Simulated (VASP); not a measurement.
# Mo2W3 (Fmmm) in VASP: a series of runs

The runs below take Mo2W3 through single point, with PBE.

All numbers are computed with VASP 6.6.1; they aren't measurements. Logs are shortened: lines on timing, memory, paths and dates and some standing lists are left out, and cuts for length are marked.

### Step 1. The cell of the first run

It takes space group Fmmm (No. 69, orthorhombic). Conventional cell: a = 3.042 Å, b = 4.306 Å, c = 21.502 Å, α = 90.00°, β = 90.00°, γ = 90.00°. Within 3.4 Å of Mo (site symmetry mm2) lie 10 Mo at 2.61 to 3.04 Å and 4 W at 2.63 to 3.04 Å. Within 3.5 Å of W (site symmetry mm2) lie 4 Mo at 2.63 to 3.04 Å and 10 W at 2.64 to 3.06 Å. W (site symmetry mmm) has 14 W at 2.64 to 3.06 Å within 3.5 Å.

### Step 2. Single point, PBE (14.08 Å³/atom)

INCAR

```
SYSTEM = Mo2W3
ALGO = Normal ; EDIFF = 1E-6
ENCUT = 500 ; GGA = PE
GGA_COMPAT = .FALSE. ; ISIF = 2
ISMEAR = 0 ; KPAR = 8
LASPH = .TRUE. ; LCHARG = .FALSE.
LREAL = .FALSE. ; LWAVE = .FALSE.
NBANDS = 43 ; NELM = 120
PREC = Accurate ; SIGMA = 0.1
```

KPOINTS

```
k-points
0
G
  14 14 14
  0 0 0
```

POSCAR

```
Mo2W3
1.0
    0.0000000000      2.1527623717     10.7511997492
    1.5211755530      0.0000000000     10.7511997492
    1.5211755530      2.1527623717      0.0000000000
Mo W
2 3
Direct
    0.2006976983      0.2006976983      0.7993023017
    0.7993023017      0.7993023017      0.2006976983
    0.3990435483      0.3990435483      0.6009564517
    0.0000000000      0.0000000000      0.0000000000
    0.6009564517      0.6009564517      0.3990435483
```

Potentials or basis: VASP PAW PBE potentials, release 64 (Mo_sv, W_sv).

Launch:

```bash
$ cat potpaw_PBE.64/Mo_sv/POTCAR potpaw_PBE.64/W_sv/POTCAR > POTCAR
$ mpirun -np 8 vasp_std > vasp.out
```

OUTCAR:

```text
SYSTEM = Mo2W3
   EDIFF = 1E-6
   ENCUT = 500
   GGA = PE
   ISIF = 2
   ISMEAR = 0
   LASPH = .TRUE.
   LREAL = .FALSE.
   NELM = 120
   PREC = Accurate

 ion  position               nearest neighbor table
   1  0.201  0.201  0.799-   2 2.61   2 2.61   5 2.63   5 2.63   2 3.02   2 3.02   5 3.04   5 3.04

   2  0.799  0.799  0.201-   1 2.61   1 2.61   3 2.63   3 2.63   1 3.02   1 3.02   3 3.04   3 3.04

   3  0.399  0.399  0.601-   2 2.63   2 2.63   4 2.65   4 2.65   2 3.04   2 3.04   4 3.06   4 3.06

   4  0.000  0.000  0.000-   5 2.65   5 2.65   3 2.65   3 2.65   3 3.06   5 3.06   5 3.06   3 3.06

   5  0.601  0.601  0.399-   1 2.63   1 2.63   4 2.65   4 2.65   1 3.04   1 3.04   4 3.06   4 3.06

  LATTYP: Found a face centered orthorhombic cell.
 ALAT       =     3.0423511060
 B/A-ratio  =     1.4151965350
 C/A-ratio  =     7.0676916468

  Lattice vectors:

 A1 = (   0.0000000000,   2.1527623717,  10.7511997492)
 A2 = (   1.5211755530,   0.0000000000,  10.7511997492)
 A3 = (   1.5211755530,   2.1527623717,   0.0000000000)

Analysis of symmetry for initial positions (statically):
=====================================================================
 Subroutine PRICEL returns:
 Original cell was already a primitive cell.

 Routine SETGRP: Setting up the symmetry group for a
 face centered orthorhombic supercell.

 Subroutine GETGRP returns: Found  8 space group operations
 (whereof  8 operations were pure point group operations)
 out of a pool of  8 trial point group operations.

The static configuration has the point symmetry D_2h.

Analysis of symmetry for dynamics (positions and initial velocities):
=====================================================================
 Subroutine PRICEL returns:
 Original cell was already a primitive cell.

 Routine SETGRP: Setting up the symmetry group for a
 face centered orthorhombic supercell.

 Subroutine GETGRP returns: Found  8 space group operations
 (whereof  8 operations were pure point group operations)
 out of a pool of  8 trial point group operations.

The dynamic configuration has the point symmetry D_2h.

 Subroutine INISYM returns: Found  8 space group operations
 (whereof  8 operations are pure point group operations),
 and found     1 'primitive' translations

[... 99 lines left out ...]
   NELM   =    120;   NELMIN=  2; NELMDL= -5     # of ELM steps
   EDIFF  = 0.1E-05   stopping-criterion for ELM
   LREAL  =      F    real-space projection
   EDIFFG = 0.1E-04   stopping-criterion for IOM
   NSW    =      0    number of steps for IOM
   IBRION =     -1    ionic relax: 0-MD 1-quasi-New 2-CG
   NFREE  =      0    steps in history (QN), initial steepest desc. (CG)
   ISIF   =      2    stress and relaxation
   ISYM   =      2    0-nonsym 1-usesym 2-fastsym
   POTIM  = 0.5000    time-step for ionic-motion
   TEBEG  =    0.0;   TEEND  =   0.0 temperature during run
   PSTRESS=    0.0 pullay stress
   NELECT =      70.0000    total number of electrons
   NUPDOWN=      -1.0000    fix difference up-down
   EMIN   =  10.00;   EMAX   =-10.00  energy-range for DOS
   EFERMI =   0.00;   METHOD = LEGACY
   ISMEAR =     0;   SIGMA  =   0.10  broadening in eV -4-tet -1-fermi 0-gaus
   EFERMI_NEDOS =   21; number of points for ismear=-14 and -15
   IALGO  =     38    algorithm
   IMIX   =      4    mixing-type and parameters
     AMIX     =   0.40;   BMIX     =  1.00
     AMIX_MAG =   1.60;   BMIX_MAG =  1.00
  volume/ion in A,a.u.               =      14.08        95.04
  Fermi-wavevector in a.u.,A,eV,Ry     =   1.633880  3.087585 36.321605  2.669563
  Thomas-Fermi vector in A             =   2.725611
   LORBIT       =      0    0 simple, 1 ext, 2 COOP (PROOUT), +10 PAW based schemes
   GGA     = PE    functional components
   LHFCALC =     F    Hartree Fock is set to
   AEXX    =    0.0000 exact exchange contribution
   IVDW    =     0    specifies the selected vdW correction
   LEPSILON=     F    determine dielectric tensor
   LRPA    =     F    only Hartree local field effects (RPA)
 non-spin polarized calculation
 Gauss-broadening in eV      SIGMA  =   0.10
  energy-cutoff  :      500.00
  volume of cell :       70.41
 maximum number of plane-waves:      1824
   NGX = 39   NGY = 39   NGZ =  9

 number of electron      70.0000004 magnetization

 Free energy of the ion-electron system (eV)
  ---------------------------------------------------
  ext. energy  EPLUGINS =         0.00000000
  ---------------------------------------------------
  free energy    TOTEN  =       -59.38663988 eV

  energy without entropy =      -59.36913889  energy(sigma->0) =      -59.37788938

 E-fermi :  13.7790     XC(G=0): -14.1923

 val. band max:       13.7786427385   @ k =  -0.4286  -0.0000   0.2857
 cond. band min:      13.7792314212   @ k =   0.4286   0.0714   0.2857
 fundamental gap:      0.0005886828
 Fermi energy:        13.7789524610

 k-point     1 :       0.0000    0.0000    0.0000
  band No.  band energies     occupation
      1     -60.3590      2.00000
      2     -60.2821      2.00000
      3     -60.2106      2.00000
      4     -47.5436      2.00000
      5     -47.3211      2.00000
      6     -25.3385      2.00000
[... 1093 lines left out ...]
     42      15.7828      0.00000
     43      15.9622      0.00000

 [... further k-points ...]

------------------------ aborting loop because EDIFF is reached ----------------------------------------

  FORCE on cell =-STRESS in cart. coord.  units (eV):
  Direction    XX          YY          ZZ          XY          YZ          ZX
  --------------------------------------------------------------------------------------
  -------------------------------------------------------------------------------------
  Total       21.4689266     21.4738273     21.4400584      0.0000000      0.0000000      0.0000000
  in kB      488.4932375    488.6047464    487.8363848      0.0000000      0.0000000      0.0000000
  external PRESSURE =     488.3114562 kB  Pullay stress =       0.0000000 kB

 VOLUME and BASIS-vectors are now :
 -----------------------------------------------------------------------------
  energy-cutoff  :      500.00
  volume of cell :       70.41
      direct lattice vectors                 reciprocal lattice vectors
     0.000000000  2.152762372 10.751199749    -0.328693160  0.232259727  0.046506438
     1.521175553  0.000000000 10.751199749     0.328693160 -0.232259727  0.046506438
     1.521175553  2.152762372  0.000000000     0.328693160  0.232259727 -0.046506438

 POSITION                                       TOTAL-FORCE (eV/Angst)
 -----------------------------------------------------------------------------------
      1.52118      2.15276      4.31548         0.000000      0.000000      0.011417
      1.52118      2.15276     17.18692         0.000000      0.000000     -0.011417
      1.52118      2.15276      8.58039         0.000000      0.000000     -0.004219
      0.00000      0.00000      0.00000         0.000000      0.000000     -0.000000
      1.52118      2.15276     12.92201         0.000000      0.000000      0.004219
 -----------------------------------------------------------------------------------
    total drift:                                0.000000      0.000000      0.000000

  FREE ENERGIE OF THE ION-ELECTRON SYSTEM (eV)
  ---------------------------------------------------
  free  energy   TOTEN  =       -59.3866398755 eV

  energy  without entropy=      -59.3691388854  energy(sigma->0) =      -59.37788938
```

Run time: 5.6 min. Hardware: 8 MPI ranks of Intel Xeon Platinum 8488C (Sapphire Rapids), shared host; peak memory 1.1 GiB.

What came out:

```
Free energy            : -59.3866 eV
Pressure               : 48.8 GPa
Largest force          : 0.011 eV/Å
Band gap on the k mesh : zero (bands 35 and 36 overlap by 3.13 eV)
```

Forces on the atoms (eV/Å):
```
Mo   0.000  0.000  0.011
Mo   0.000  0.000 -0.011
W    0.000  0.000 -0.004
W    0.000  0.000  0.000
W    0.000  0.000  0.004
```

Caveat: the cell stands under pressure; spin-orbit coupling is left out, which moves the levels of the heavy elements.

### Step 3. Single point, PBE (16.96 Å³/atom)

This run uses another cell than the first one, of 16.96 Å³/atom.

INCAR

```
ALGO = Normal ; EDIFF = 1E-6
ENCUT = 500 ; GGA = PE
GGA_COMPAT = F ; ISIF = 2
ISMEAR = 0 ; KPAR = 8
LASPH = T ; LCHARG = F
LREAL = F ; LWAVE = F
NBANDS = 43 ; NELM = 120
PREC = Accurate ; SIGMA = 0.1
```

KPOINTS

```
k-points
0
Gamma
  14 14 14
```

POSCAR

```
Mo2W3
1.0
    0.0000000000      2.2906372569     11.4462681597
    1.6174665888      0.0000000000     11.4462681597
    1.6174665888      2.2906372569      0.0000000000
Mo W
2 3
Direct
    0.2000466067      0.2000466067      0.7999533933
    0.7999533933      0.7999533933      0.2000466067
    0.3997545268      0.3997545268      0.6002454732
    0.0000000000      0.0000000000      0.0000000000
    0.6002454732      0.6002454732      0.3997545268
```

Potentials or basis: VASP PAW PBE potentials, release 64 (Mo_sv, W_sv).

Launch:

```bash
$ cat potpaw_PBE.64/Mo_sv/POTCAR potpaw_PBE.64/W_sv/POTCAR > POTCAR
$ mpirun -np 8 vasp_std > vasp.out
```

Run time: 13 min. Hardware: 8 MPI ranks of Intel Xeon Platinum 8259CL at 2.50GHz (Skylake/Cascade Lake), shared host; peak memory 1.3 GiB.

It converged, with:

```
Free energy            : -60.5010 eV
Pressure               : -14.3 GPa
Largest force          : 0.003 eV/Å
Band gap on the k mesh : zero (bands 35 and 36 overlap by 2.41 eV)
```

Forces in eV/Å, atoms in the order of the input:
```
Mo   0.000  0.000  0.003
Mo   0.000  0.000 -0.003
W    0.000  0.000  0.000
W    0.000  0.000  0.000
W    0.000  0.000  0.000
```

Levels at points of the mesh, in eV from the Fermi level:
| k point | band 33 | band 34 | band 35 | band 36 | band 37 | band 38 |
| --- | --- | --- | --- | --- | --- | --- |
| (0.00, 0.00, 0.00) | -1.23 | -1.22 | -0.45 | -0.15 | 0.30 | 0.37 |
| (0.50, 0.00, 0.00) | -0.50 | -0.09 | 0.79 | 1.24 | 1.28 | 1.68 |
| (0.50, 0.50, 0.00) | -1.33 | -1.25 | -0.90 | -0.74 | 0.79 | 1.16 |
| (0.50, 0.00, 0.50) | 0.03 | 0.07 | 0.75 | 1.70 | 2.35 | 2.44 |
| (0.00, 0.50, 0.50) | 0.24 | 0.39 | 0.67 | 0.73 | 0.91 | 1.09 |

Caveat: the cell stands under tension; spin-orbit coupling is left out, which moves the levels of the heavy elements.
